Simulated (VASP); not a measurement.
# Sn3O (P6_322) in VASP: relaxation of shape and atoms at fixed volume with PBEsol

Aim: the relaxation of shape and atoms at fixed volume of Sn3O with PBEsol.

Everything below comes from runs of VASP 6.6.1. Logs are shortened: lines on timing, memory, paths and dates and some standing lists are left out, and cuts for length are marked.

## 1. The cell of the first run

The structure is hexagonal, space group P6_322 (No. 182). Conventional cell: a = 5.736 Å, b = 5.736 Å, c = 5.958 Å, α = 90.00°, β = 90.00°, γ = 120.00°. Within 3.6 Å of Sn (site symmetry 2) lie 2 O at 2.43 Å and 12 Sn at 3.28 to 3.56 Å. O (site symmetry 32) has 6 Sn at 2.43 Å within 3.2 Å.

## 2. Relaxation of shape and atoms at fixed volume, PBEsol (21.22 Å³/atom)

INCAR

```
PREC = Accurate ; ENCUT = 600
EDIFF = 1E-6 ; ISMEAR = -1
SIGMA = 0.15 ; LREAL = False
LASPH = True ; NELM = 100
ALGO = Normal ; ISIF = 4
LWAVE = False ; LCHARG = False
GGA = PS ; IBRION = 2
NSW = 80 ; EDIFFG = -0.001
```

KPOINTS

```
regular mesh
0
Gamma
  6 6 6
```

POSCAR

```
Sn3O
1.0
    5.7359160900      0.0000000000      0.0000000000
   -2.8679580450      4.9674490479      0.0000000000
    0.0000000000      0.0000000000      5.9576879301
Sn O
6 2
Direct
    0.3298385516      0.0000000000      0.0000000000
    0.3298385516      0.3298385516      0.5000000000
    0.0000000000      0.3298385516      0.0000000000
    0.6701614484      0.0000000000      0.5000000000
    0.6701614484      0.6701614484      0.0000000000
    0.0000000000      0.6701614484      0.5000000000
    0.3333333333      0.6666666667      0.2500000000
    0.6666666667      0.3333333333      0.7500000000
```

Potentials or basis: VASP PAW PBE potentials, release 64 (Sn_d, O).

Launch:

```bash
$ cat potpaw_PBE.64/Sn_d/POTCAR potpaw_PBE.64/O/POTCAR > POTCAR
$ mpirun -np 1 vasp_std > vasp.out
```

OUTCAR:

```text
PREC = Accurate
   ENCUT = 600
   EDIFF = 1E-6
   ISMEAR = -1
   LREAL = False
   LASPH = True
   NELM = 100
   ISIF = 4
   GGA = PS
   IBRION = 2
   NSW = 80
   EDIFFG = -0.001

 ion  position               nearest neighbor table
   1  0.330  0.000  0.000-   7 2.43   8 2.43   3 3.28   5 3.28   3 3.33   5 3.33   3 3.33   5 3.33
                             2 3.53   6 3.53   2 3.53   6 3.53   4 3.56   4 3.56
   2  0.330  0.330  0.500-   7 2.43   8 2.43   6 3.28   4 3.28   4 3.33   6 3.33   6 3.33   4 3.33
                             1 3.53   1 3.53   3 3.53   3 3.53   5 3.56   5 3.56
   3  0.000  0.330  0.000-   8 2.43   7 2.43   5 3.28   1 3.28   1 3.33   5 3.33   5 3.33   1 3.33
                             4 3.53   4 3.53   2 3.53   2 3.53   6 3.56   6 3.56
   4  0.670  0.000  0.500-   8 2.43   7 2.43   2 3.28   6 3.28   6 3.33   2 3.33   2 3.33   6 3.33
                             3 3.53   5 3.53   5 3.53   3 3.53   1 3.56   1 3.56
   5  0.670  0.670  0.000-   8 2.43   7 2.43   3 3.28   1 3.28   1 3.33   3 3.33   3 3.33   1 3.33
                             4 3.53   4 3.53   6 3.53   6 3.53   2 3.56   2 3.56
   6  0.000  0.670  0.500-   7 2.43   8 2.43   2 3.28   4 3.28   4 3.33   2 3.33   2 3.33   4 3.33
                             1 3.53   1 3.53   5 3.53   5 3.53   3 3.56   3 3.56
   7  0.333  0.667  0.250-   1 2.43   6 2.43   3 2.43   4 2.43   2 2.43   5 2.43
   8  0.667  0.333  0.750-   4 2.43   3 2.43   6 2.43   1 2.43   5 2.43   2 2.43

  LATTYP: Found a hexagonal cell.
 ALAT       =     5.7359160900
 C/A-ratio  =     1.0386637176

  Lattice vectors:

 A1 = (   5.7359160900,   0.0000000000,   0.0000000000)
 A2 = (  -2.8679580450,   4.9674490479,   0.0000000000)
 A3 = (   0.0000000000,   0.0000000000,   5.9576879301)

Analysis of symmetry for initial positions (statically):
=====================================================================
 Subroutine PRICEL returns:
 Original cell was already a primitive cell.

 Routine SETGRP: Setting up the symmetry group for a
 hexagonal supercell.

 Subroutine GETGRP returns: Found 12 space group operations
 (whereof  6 operations were pure point group operations)
 out of a pool of 24 trial point group operations.

The static configuration has the point symmetry D_3 .
 The point group associated with its full space group is D_6 .

Analysis of symmetry for dynamics (positions and initial velocities):
=====================================================================
 Subroutine PRICEL returns:
 Original cell was already a primitive cell.

 Routine SETGRP: Setting up the symmetry group for a
 hexagonal supercell.

 Subroutine GETGRP returns: Found 12 space group operations
 (whereof  6 operations were pure point group operations)
 out of a pool of 24 trial point group operations.

The dynamic configuration has the point symmetry D_3 .
 The point group associated with its full space group is D_6 .

 Subroutine INISYM returns: Found 12 space group operations
 (whereof  6 operations are pure point group operations),
 and found     1 'primitive' translations

----------------------------------------------------------------------------------------

                                     Primitive cell

  volume of cell :     169.7516

  direct lattice vectors                    reciprocal lattice vectors
     5.735916090  0.000000000  0.000000000     0.174340068  0.100655285  0.000000000
    -2.867958045  4.967449048  0.000000000     0.000000000  0.201310570  0.000000000
     0.000000000  0.000000000  5.957687930     0.000000000  0.000000000  0.167850349

  length of vectors
     5.735916090  5.735916090  5.957687930     0.201310570  0.201310570  0.167850349

  position of ions in fractional coordinates (direct lattice)
     0.329838552  0.000000000  0.000000000
     0.329838552  0.329838552  0.500000000
     0.000000000  0.329838552  0.000000000
     0.670161448  0.000000000  0.500000000
     0.670161448  0.670161448  0.000000000
     0.000000000  0.670161448  0.500000000
     0.333333333  0.666666667  0.250000000
     0.666666667  0.333333333  0.750000000

  ion indices of the primitive-cell ions
   primitive index   ion index
                 1           1
                 2           2
                 3           3
                 4           4
                 5           5
                 6           6
                 7           7
                 8           8

----------------------------------------------------------------------------------------

 KPOINTS: regular mesh

Automatic generation of k-mesh.
 Grid dimensions read from file:
 generate k-points for:    6    6    6

 Generating k-lattice:

  Cartesian coordinates                     Fractional coordinates (reciprocal lattice)
     0.029056678  0.016775881  0.000000000     0.166666667  0.000000000  0.000000000
     0.000000000  0.033551762  0.000000000     0.000000000  0.166666667  0.000000000
     0.000000000  0.000000000  0.027975058     0.000000000  0.000000000  0.166666667

  Length of vectors
     0.033551762  0.033551762  0.027975058

  Shift w.r.t. Gamma in fractional coordinates (k-lattice)
     0.000000000  0.000000000  0.000000000

 Subroutine IBZKPT returns following result:
 ===========================================

 Found     28 irreducible k-points:

 Following reciprocal coordinates:
            Coordinates               Weight
  0.000000  0.000000  0.000000      1.000000
  0.166667 -0.000000  0.000000      6.000000
  0.333333  0.000000  0.000000      6.000000
  0.500000  0.000000  0.000000      3.000000
  0.166667  0.166667  0.000000      6.000000
  0.333333  0.166667  0.000000     12.000000
[... 16 lines left out ...]
  0.166667 -0.000000  0.500000      6.000000
  0.333333  0.000000  0.500000      6.000000
 [... further k-points ...]
   k-points           NKPTS =     28   k-points in BZ     NKDIM =     28   number of bands    NBANDS=     57
   number of dos      NEDOS =    301   number of ions     NIONS =      8
   total plane-waves  NPLWV = 110592
   dimension x,y,z NGX =    48 NGY =   48 NGZ =   48
   dimension x,y,z NGXF=    96 NGYF=   96 NGZF=   96
   ions per type =               6   2
   NGX,Y,Z   is equivalent  to a cutoff of  13.91, 13.91, 13.39 a.u.
   NGXF,Y,Z  is equivalent  to a cutoff of  27.82, 27.82, 26.79 a.u.
 SYSTEM =  unknown system
   PREC   = accura    normal or accurate (medium, high low for compatibility)
   ISTART =      0    job   : 0-new  1-cont  2-samecut
   ICHARG =      2    charge: 1-file 2-atom 10-const
   ISPIN  =      1    spin polarized calculation?
   LNONCOLLINEAR =      F non collinear calculations
   LSORBIT =      F    spin-orbit coupling
   LASPH  =      T    aspherical Exc in radial PAW
   ENCUT  =  600.0 eV  44.10 Ry    6.64 a.u.  11.46 11.46 11.90*2*pi/ulx,y,z
   NELM   =    100;   NELMIN=  2; NELMDL= -5     # of ELM steps
   EDIFF  = 0.1E-05   stopping-criterion for ELM
   LREAL  =      F    real-space projection
   EDIFFG = -.1E-02   stopping-criterion for IOM
   NSW    =     80    number of steps for IOM
   IBRION =      2    ionic relax: 0-MD 1-quasi-New 2-CG
   NFREE  =      1    steps in history (QN), initial steepest desc. (CG)
   ISIF   =      4    stress and relaxation
   ISYM   =      2    0-nonsym 1-usesym 2-fastsym
   POTIM  = 0.5000    time-step for ionic-motion
   TEBEG  =    0.0;   TEEND  =   0.0 temperature during run
   PSTRESS=    0.0 pullay stress
   NELECT =      96.0000    total number of electrons
   NUPDOWN=      -1.0000    fix difference up-down
   EMIN   =  10.00;   EMAX   =-10.00  energy-range for DOS
   EFERMI =   0.00;   METHOD = LEGACY
   ISMEAR =    -1;   SIGMA  =   0.15  broadening in eV -4-tet -1-fermi 0-gaus
   EFERMI_NEDOS =   21; number of points for ismear=-14 and -15
   IALGO  =     38    algorithm
   IMIX   =      4    mixing-type and parameters
     AMIX     =   0.40;   BMIX     =  1.00
     AMIX_MAG =   1.60;   BMIX_MAG =  1.00
  volume/ion in A,a.u.               =      21.22       143.19
  Fermi-wavevector in a.u.,A,eV,Ry     =   1.353819  2.558347 24.937108  1.832826
  Thomas-Fermi vector in A             =   2.481042
   LORBIT       =      0    0 simple, 1 ext, 2 COOP (PROOUT), +10 PAW based schemes
   GGA     = PS    functional components
   LHFCALC =     F    Hartree Fock is set to
   AEXX    =    0.0000 exact exchange contribution
   IVDW    =     0    specifies the selected vdW correction
   LEPSILON=     F    determine dielectric tensor
   LRPA    =     F    only Hartree local field effects (RPA)
 conjugate gradient relaxation of ions
 non-spin polarized calculation
  energy-cutoff  :      600.00
  volume of cell :      169.75
 maximum number of plane-waves:      5723
 NGX is ok and might be reduce to    48
   NGX = 23   NGY = 23   NGZ = 23

--------------------------------------- Ionic step        1  -------------------------------------------

 number of electron      95.9999993 magnetization

 Free energy of the ion-electron system (eV)
  ---------------------------------------------------
  ext. energy  EPLUGINS =         0.00000000
  ---------------------------------------------------
  free energy    TOTEN  =       -38.34126935 eV

  energy without entropy =      -38.04509396  energy(sigma->0) =      -38.19318166

------------------------ aborting loop because EDIFF is reached ----------------------------------------

  FORCE on cell =-STRESS in cart. coord.  units (eV):
  Direction    XX          YY          ZZ          XY          YZ          ZX
  --------------------------------------------------------------------------------------
  -------------------------------------------------------------------------------------
  Total        1.5271480      1.5271480      1.6036313      0.0000000      0.0000000      0.0000000
  in kB       14.4137755     14.4137755     15.1356522      0.0000000      0.0000000      0.0000000
  external PRESSURE =      14.6544011 kB  Pullay stress =       0.0000000 kB
[... 107 lines left out ...]
  FREE ENERGIE OF THE ION-ELECTRON SYSTEM (eV)
  ---------------------------------------------------
  free  energy   TOTEN  =       -38.3430503243 eV

  energy  without entropy=      -38.0471027282  energy(sigma->0) =      -38.19507653

[... ionic steps 4 to 18 ...]

--------------------------------------- Ionic step       19  -------------------------------------------

 number of electron      95.9999988 magnetization

------------------------ aborting loop because EDIFF is reached ----------------------------------------

  FORCE on cell =-STRESS in cart. coord.  units (eV):
  Direction    XX          YY          ZZ          XY          YZ          ZX
  --------------------------------------------------------------------------------------
  -------------------------------------------------------------------------------------
  Total        1.4051631      1.4051631      1.3811440     -0.0000000      0.0000000     -0.0000000
  in kB       13.2624378     13.2624378     13.0357366     -0.0000000      0.0000000     -0.0000000
  external PRESSURE =      13.1868707 kB  Pullay stress =       0.0000000 kB
[... 69 lines left out ...]
  energy  without entropy=      -38.0469882106  energy(sigma->0) =      -38.19502312

--------------------------------------- Ionic step       21  -------------------------------------------

 number of electron      95.9999987 magnetization

 Free energy of the ion-electron system (eV)
  ---------------------------------------------------
  ext. energy  EPLUGINS =         0.00000000
  ---------------------------------------------------
  free energy    TOTEN  =       -38.34305951 eV

  energy without entropy =      -38.04698145  energy(sigma->0) =      -38.19502048

 E-fermi :   8.2495     XC(G=0): -10.8309

 val. band max:        8.2488552734   @ k =   0.3333   0.1667   0.5000
 cond. band min:       8.2610854829   @ k =   0.1667  -0.0000   0.3333
 fundamental gap:      0.0122302095
 Fermi energy:         8.2495212395

 k-point     1 :       0.0000    0.0000    0.0000
  band No.  band energies     occupation
      1     -13.4952      2.00000
      2     -13.4255      2.00000
      3     -13.3129      2.00000
      4     -13.3013      2.00000
      5     -13.3013      2.00000
      6     -13.2971      2.00000
[... 1429 lines left out ...]
     56      11.4998      0.00000
     57      12.4094      0.00000

 [... further k-points ...]

------------------------ aborting loop because EDIFF is reached ----------------------------------------

  FORCE on cell =-STRESS in cart. coord.  units (eV):
  Direction    XX          YY          ZZ          XY          YZ          ZX
  --------------------------------------------------------------------------------------
  -------------------------------------------------------------------------------------
  Total        1.4030921      1.4030921      1.3939388      0.0000000      0.0000000      0.0000000
  in kB       13.2428909     13.2428909     13.1564989      0.0000000      0.0000000      0.0000000
  external PRESSURE =      13.2140936 kB  Pullay stress =       0.0000000 kB
[... 23 lines left out ...]
  FREE ENERGIE OF THE ION-ELECTRON SYSTEM (eV)
  ---------------------------------------------------
  free  energy   TOTEN  =       -38.3430595071 eV

  energy  without entropy=      -38.0469814540  energy(sigma->0) =      -38.19502048

 reached required accuracy - stopping structural energy minimisation
```

It took 20 min on 1 thread of Intel Xeon 6975P-C (Granite Rapids), shared host; peak memory 0.49 GiB.

What came out:

```
Free energy               : -38.3431 eV
Energy gained by relaxing : 0.2 meV/atom
Ionic steps               : 21
Pressure after relaxing   : 1.3 GPa
Band gap on the k mesh    : zero (bands 48 and 49 overlap by 1.39 eV)
```

The path:
```
step  energy change (eV)  largest force (eV/Å)  pressure (GPa)  volume (Å³)
   1              0.0000                0.0582            1.47       169.75
   2             -0.0009                0.0417            1.42       169.75
   3             -0.0018                0.0009            1.32       169.75
   4             -0.0018                0.0010            1.32       169.75
   5             -0.0018                0.0013            1.32       169.75
   6             -0.0018                0.0033            1.32       169.75
   7             -0.0018                0.0034            1.32       169.75
   8             -0.0018                0.0027            1.32       169.75
   9             -0.0018                0.0026            1.32       169.75
  10             -0.0018                0.0029            1.32       169.75
  11             -0.0018                0.0035            1.33       169.75
  12             -0.0018                0.0042            1.32       169.75
  13             -0.0018                0.0035            1.33       169.75
  14             -0.0018                0.0040            1.32       169.75
  15             -0.0018                0.0035            1.32       169.75
  16             -0.0018                0.0041            1.33       169.75
  17             -0.0018                0.0018            1.32       169.75
  18             -0.0018                0.0015            1.32       169.75
  19             -0.0018                0.0009            1.32       169.75
  20             -0.0018                0.0008            1.32       169.75
  21             -0.0018                0.0006            1.32       169.75
```

Final structure:
```yaml
crystal:
  lattice:
    - [5.73657, 0.00000, 0.00000]
    - [-2.86829, 4.96802, 0.00000]
    - [0.00000, 0.00000, 5.95633]
  atoms:
    - { symbol: Sn, position: [0.32803, 0.00000, 0.00000] }
    - { symbol: Sn, position: [0.32803, 0.32803, 0.50000] }
    - { symbol: Sn, position: [0.00000, 0.32803, 0.00000] }
    - { symbol: Sn, position: [0.67197, 0.00000, 0.50000] }
    - { symbol: Sn, position: [0.67197, 0.67197, 0.00000] }
    - { symbol: Sn, position: [0.00000, 0.67197, 0.50000] }
    - { symbol: O, position: [0.33333, 0.66667, 0.25000] }
    - { symbol: O, position: [0.66667, 0.33333, 0.75000] }
```

Caveat: the PAW data sets were made with another functional, which shifts forces and pressure a little; spin-orbit coupling is left out, which moves the levels of the heavy elements.
